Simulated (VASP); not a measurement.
# Al2O3 (R32) in VASP: notebook

Runs on Al2O3. Level: PBE. Tasks: single point, relaxation of cell and atoms.

Everything below comes from runs of VASP 6.6.1. Logs are shortened: lines on timing, memory, paths and dates and some standing lists are left out, and cuts for length are marked.

## Step 1: The cell of the first run

Symmetry: R32, No. 155, trigonal system. The conventional cell has a = 4.105 Å, b = 4.105 Å, c = 7.399 Å, α = 90.00°, β = 90.00°, γ = 120.00°. Within 2.4 Å of Al (site symmetry 3) lie 6 O at 1.84 to 1.85 Å and 3 Al at 2.37 Å. Within 2.4 Å of O (site symmetry 2) lie 4 Al at 1.84 to 1.85 Å and 4 O at 2.35 Å.

## Step 2: Single point, PBE

Contents of INCAR:

```
PREC = Accurate ; ENCUT = 600
EDIFF = 1E-6 ; ISMEAR = 0
SIGMA = 0.1 ; LREAL = False
LASPH = True ; NELM = 120
ALGO = Normal ; ISIF = 2
LWAVE = False ; LCHARG = False
GGA = PE ; NBANDS = 20
GGA_COMPAT = False
```

Contents of KPOINTS:

```
Automatic mesh
0
Gamma
  6 6 6
```

Contents of POSCAR:

```
Al2O3
1.0
    2.0526288000      1.1850857900      2.4664977800
   -2.0526288000      1.1850857900      2.4664977800
    0.0000000000     -2.3701715800      2.4664977800
Al O
2 3
Direct
    0.3349770000      0.3349770000      0.3349770000
    0.6650230000      0.6650230000      0.6650230000
    0.1612730000      0.8387270000      0.5000000000
    0.5000000000      0.1612730000      0.8387270000
    0.8387270000      0.5000000000      0.1612730000
```

Potentials or basis: VASP PAW PBE potentials, release 64 (Al, O).

Run with:

```bash
> cat potpaw_PBE.64/Al/POTCAR potpaw_PBE.64/O/POTCAR > POTCAR
> mpirun -np 1 vasp_std > vasp.out
```

OUTCAR:

```text
PREC = Accurate
   ENCUT = 600
   EDIFF = 1E-6
   ISMEAR = 0
   LREAL = False
   LASPH = True
   NELM = 120
   ISIF = 2
   GGA = PE

 ion  position               nearest neighbor table
   1  0.335  0.335  0.335-   3 1.84   4 1.84   5 1.84   4 1.85   5 1.85   3 1.85   2 2.37   2 2.37
                             2 2.37   2 2.44
   2  0.665  0.665  0.665-   3 1.84   5 1.84   4 1.84   5 1.85   4 1.85   3 1.85   1 2.37   1 2.37
                             1 2.37   1 2.44
   3  0.161  0.839  0.500-   1 1.84   2 1.84   2 1.85   1 1.85
   4  0.500  0.161  0.839-   1 1.84   2 1.84   2 1.85   1 1.85
   5  0.839  0.500  0.161-   2 1.84   1 1.84   2 1.85   1 1.85

  LATTYP: Found a trigonal (rhomboedric) cell.
 ALAT       =     3.4207198978
 COS(alpha) =     0.2798618741

  Lattice vectors:

 A1 = (   2.0526288000,   1.1850857900,   2.4664977800)
 A2 = (  -2.0526288000,   1.1850857900,   2.4664977800)
 A3 = (   0.0000000000,  -2.3701715800,   2.4664977800)

Analysis of symmetry for initial positions (statically):
=====================================================================
 Subroutine PRICEL returns:
 Original cell was already a primitive cell.

 Routine SETGRP: Setting up the symmetry group for a
 trigonal (rhombohedral) supercell.

 Subroutine GETGRP returns: Found  6 space group operations
 (whereof  6 operations were pure point group operations)
 out of a pool of 12 trial point group operations.

The static configuration has the point symmetry D_3 .

Analysis of symmetry for dynamics (positions and initial velocities):
=====================================================================
 Subroutine PRICEL returns:
 Original cell was already a primitive cell.

 Routine SETGRP: Setting up the symmetry group for a
 trigonal (rhombohedral) supercell.

 Subroutine GETGRP returns: Found  6 space group operations
 (whereof  6 operations were pure point group operations)
 out of a pool of 12 trial point group operations.

The dynamic configuration has the point symmetry D_3 .

 Subroutine INISYM returns: Found  6 space group operations
 (whereof  6 operations are pure point group operations),
 and found     1 'primitive' translations

----------------------------------------------------------------------------------------

                                     Primitive cell

  volume of cell :      35.9991

  direct lattice vectors                    reciprocal lattice vectors
     2.052628800  1.185085790  2.466497780     0.243590073  0.140636794  0.135144388
    -2.052628800  1.185085790  2.466497780    -0.243590073  0.140636794  0.135144388
     0.000000000 -2.370171580  2.466497780     0.000000000 -0.281273589  0.135144388

  length of vectors
     3.420719898  3.420719898  3.420719898     0.312055824  0.312055824  0.312055824

  position of ions in fractional coordinates (direct lattice)
     0.334977000  0.334977000  0.334977000
     0.665023000  0.665023000  0.665023000
     0.161273000  0.838727000  0.500000000
     0.500000000  0.161273000  0.838727000
     0.838727000  0.500000000  0.161273000

  ion indices of the primitive-cell ions
   primitive index   ion index
                 1           1
                 2           2
                 3           3
                 4           4
                 5           5

----------------------------------------------------------------------------------------

 KPOINTS: Automatic mesh

Automatic generation of k-mesh.
 Grid dimensions read from file:
 generate k-points for:    6    6    6

 Generating k-lattice:

  Cartesian coordinates                     Fractional coordinates (reciprocal lattice)
     0.040598346  0.023439466  0.022524065     0.166666667  0.000000000  0.000000000
    -0.040598346  0.023439466  0.022524065     0.000000000  0.166666667  0.000000000
     0.000000000 -0.046878931  0.022524065     0.000000000  0.000000000  0.166666667

  Length of vectors
     0.052009304  0.052009304  0.052009304

  Shift w.r.t. Gamma in fractional coordinates (k-lattice)
     0.000000000  0.000000000  0.000000000

 Subroutine IBZKPT returns following result:
 ===========================================

 Found     32 irreducible k-points:

 Following reciprocal coordinates:
            Coordinates               Weight
  0.000000  0.000000  0.000000      1.000000
  0.166667 -0.000000 -0.000000      6.000000
  0.333333  0.000000  0.000000      6.000000
  0.500000  0.000000 -0.000000      3.000000
  0.166667  0.166667 -0.000000      6.000000
  0.333333  0.166667 -0.000000     12.000000
[... 16 lines left out ...]
  0.500000  0.500000  0.166667      6.000000
 -0.333333  0.500000  0.166667     12.000000
 [... further k-points ...]
   k-points           NKPTS =     32   k-points in BZ     NKDIM =     32   number of bands    NBANDS=     20
   number of dos      NEDOS =    301   number of ions     NIONS =      5
   total plane-waves  NPLWV =  21952
   dimension x,y,z NGX =    28 NGY =   28 NGZ =   28
   dimension x,y,z NGXF=    56 NGYF=   56 NGZF=   56
   ions per type =               2   3
   NGX,Y,Z   is equivalent  to a cutoff of  13.61, 13.61, 13.61 a.u.
   NGXF,Y,Z  is equivalent  to a cutoff of  27.22, 27.22, 27.22 a.u.
 SYSTEM =  unknown system
   PREC   = accura    normal or accurate (medium, high low for compatibility)
   ISTART =      0    job   : 0-new  1-cont  2-samecut
   ICHARG =      2    charge: 1-file 2-atom 10-const
   ISPIN  =      1    spin polarized calculation?
   LNONCOLLINEAR =      F non collinear calculations
   LSORBIT =      F    spin-orbit coupling
   LASPH  =      T    aspherical Exc in radial PAW
   ENCUT  =  600.0 eV  44.10 Ry    6.64 a.u.   6.83  6.83  6.83*2*pi/ulx,y,z
   NELM   =    120;   NELMIN=  2; NELMDL= -5     # of ELM steps
   EDIFF  = 0.1E-05   stopping-criterion for ELM
   LREAL  =      F    real-space projection
   EDIFFG = 0.1E-04   stopping-criterion for IOM
   NSW    =      0    number of steps for IOM
   IBRION =     -1    ionic relax: 0-MD 1-quasi-New 2-CG
   NFREE  =      0    steps in history (QN), initial steepest desc. (CG)
   ISIF   =      2    stress and relaxation
   ISYM   =      2    0-nonsym 1-usesym 2-fastsym
   POTIM  = 0.5000    time-step for ionic-motion
   TEBEG  =    0.0;   TEEND  =   0.0 temperature during run
   PSTRESS=    0.0 pullay stress
   NELECT =      24.0000    total number of electrons
   NUPDOWN=      -1.0000    fix difference up-down
   EMIN   =  10.00;   EMAX   =-10.00  energy-range for DOS
   EFERMI =   0.00;   METHOD = LEGACY
   ISMEAR =     0;   SIGMA  =   0.10  broadening in eV -4-tet -1-fermi 0-gaus
   EFERMI_NEDOS =   21; number of points for ismear=-14 and -15
   IALGO  =     38    algorithm
   IMIX   =      4    mixing-type and parameters
     AMIX     =   0.40;   BMIX     =  1.00
     AMIX_MAG =   1.60;   BMIX_MAG =  1.00
  volume/ion in A,a.u.               =       7.20        48.59
  Fermi-wavevector in a.u.,A,eV,Ry     =   1.430149  2.702589 27.828338  2.045325
  Thomas-Fermi vector in A             =   2.550025
   LORBIT       =      0    0 simple, 1 ext, 2 COOP (PROOUT), +10 PAW based schemes
   GGA     = PE    functional components
   LHFCALC =     F    Hartree Fock is set to
   AEXX    =    0.0000 exact exchange contribution
   IVDW    =     0    specifies the selected vdW correction
   LEPSILON=     F    determine dielectric tensor
   LRPA    =     F    only Hartree local field effects (RPA)
 non-spin polarized calculation
 Gauss-broadening in eV      SIGMA  =   0.10
  energy-cutoff  :      600.00
  volume of cell :       36.00
 maximum number of plane-waves:      1214
   NGX = 13   NGY = 13   NGZ = 13

 number of electron      23.9999985 magnetization

 Free energy of the ion-electron system (eV)
  ---------------------------------------------------
  ext. energy  EPLUGINS =         0.00000000
  ---------------------------------------------------
  free energy    TOTEN  =       -31.25433586 eV

  energy without entropy =      -31.25433586  energy(sigma->0) =      -31.25433586

 E-fermi :  10.6444     XC(G=0): -12.5707

 val. band max:       10.1018155927   @ k =   0.5000   0.5000   0.5000
 cond. band min:      13.7093654120   @ k =   0.0000   0.0000   0.0000
 fundamental gap:      3.6075498193
 Fermi energy:        10.6444006649

 k-point     1 :       0.0000    0.0000    0.0000
  band No.  band energies     occupation
      1     -12.1972      2.00000
      2      -7.5820      2.00000
      3      -7.5820      2.00000
      4       3.3906      2.00000
      5       3.3906      2.00000
      6       3.6745      2.00000
[... 12 lines left out ...]
     19      28.0399      0.00000
     20      28.1508      0.00000

 k-point     2 :       0.1667   -0.0000   -0.0000
  band No.  band energies     occupation
      1     -11.9454      2.00000
      2      -8.0185      2.00000
      3      -7.5233      2.00000
      4       2.6600      2.00000
      5       3.0678      2.00000
      6       3.7752      2.00000
[... 12 lines left out ...]
     19      27.1258      0.00000
     20      27.4735      0.00000

 k-point     3 :       0.3333    0.0000    0.0000
  band No.  band energies     occupation
      1     -11.2305      2.00000
      2      -8.9402      2.00000
      3      -7.5878      2.00000
      4       2.4648      2.00000
      5       2.6937      2.00000
      6       3.6476      2.00000
[... 12 lines left out ...]
     19      26.3868      0.00000
     20      26.6567      0.00000

 k-point     4 :       0.5000    0.0000   -0.0000
  band No.  band energies     occupation
      1     -10.3548      2.00000
      2      -9.9223      2.00000
      3      -7.6232      2.00000
      4       2.4289      2.00000
      5       2.5689      2.00000
      6       4.1088      2.00000
[... 429 lines left out ...]
 k-point    23 :       0.5000    0.5000    0.1667
  band No.  band energies     occupation
      1      -9.8821      2.00000
      2      -8.8334      2.00000
      3      -8.6785      2.00000
      4       0.3701      2.00000
      5       1.4231      2.00000
      6       3.7526      2.00000
[... 12 lines left out ...]
     19      25.7787      0.00000
     20      26.8448      0.00000

 k-point    24 :      -0.3333    0.5000    0.1667
  band No.  band energies     occupation
      1      -9.4466      2.00000
      2      -9.1656      2.00000
      3      -9.0249      2.00000
      4       0.5584      2.00000
      5       1.8429      2.00000
      6       3.6658      2.00000
[... 12 lines left out ...]
     19      25.6155      0.00000
     20      26.8409      0.00000

 [... further k-points ...]
[... 5 lines left out ...]
  --------------------------------------------------------------------------------------
  -------------------------------------------------------------------------------------
  Total       24.7684532     24.7684532     -0.6925641      0.0000000      0.0000000      0.0000000
  in kB     1102.3443486   1102.3443481    -30.8232448      0.0000000      0.0000000      0.0000000
  external PRESSURE =     724.6218173 kB  Pullay stress =       0.0000000 kB

 VOLUME and BASIS-vectors are now :
 -----------------------------------------------------------------------------
  energy-cutoff  :      600.00
  volume of cell :       36.00
      direct lattice vectors                 reciprocal lattice vectors
     2.052628800  1.185085790  2.466497780     0.243590073  0.140636794  0.135144388
    -2.052628800  1.185085790  2.466497780    -0.243590073  0.140636794  0.135144388
     0.000000000 -2.370171580  2.466497780     0.000000000 -0.281273589  0.135144388

 POSITION                                       TOTAL-FORCE (eV/Angst)
 -----------------------------------------------------------------------------------
      0.00000      0.00000      2.47866        -0.000000     -0.000000     -2.014515
      0.00000      0.00000      4.92083        -0.000000      0.000000      2.014515
     -1.39056      0.00000      3.69975         1.683395      0.000000      0.000000
      0.69528     -1.20426      3.69975        -0.841698      1.457863      0.000000
      0.69528      1.20426      3.69975        -0.841698     -1.457863      0.000000
 -----------------------------------------------------------------------------------
    total drift:                                0.000000     -0.000000      0.000000

  FREE ENERGIE OF THE ION-ELECTRON SYSTEM (eV)
  ---------------------------------------------------
  free  energy   TOTEN  =       -31.2543358591 eV

  energy  without entropy=      -31.2543358591  energy(sigma->0) =      -31.25433586
```

It took 12 s on 1 thread of Intel Xeon 6975P-C (Granite Rapids), shared host; peak memory 0.15 GiB.

Results:

- Free energy: -31.2543 eV
- Pressure: 72.5 GPa
- Largest force: 2.015 eV/Å
- Band gap on the k mesh: 3.61 eV, indirect (least direct gap 4.19 eV)

Forces in eV/Å, atoms in the order of the input:
```
Al   0.000  0.000 -2.015
Al   0.000  0.000  2.015
O    1.683  0.000  0.000
O   -0.842  1.458  0.000
O   -0.842 -1.458  0.000
```

Stress tensor (GPa, compression positive):
```
110.23   0.00   0.00
  0.00 110.23   0.00
  0.00   0.00  -3.08
```

Caveat: forces of over 1 eV/Å act on the atoms, so gaps and moduli don't describe the material at rest.

(Part 1 of 3 ends here.)
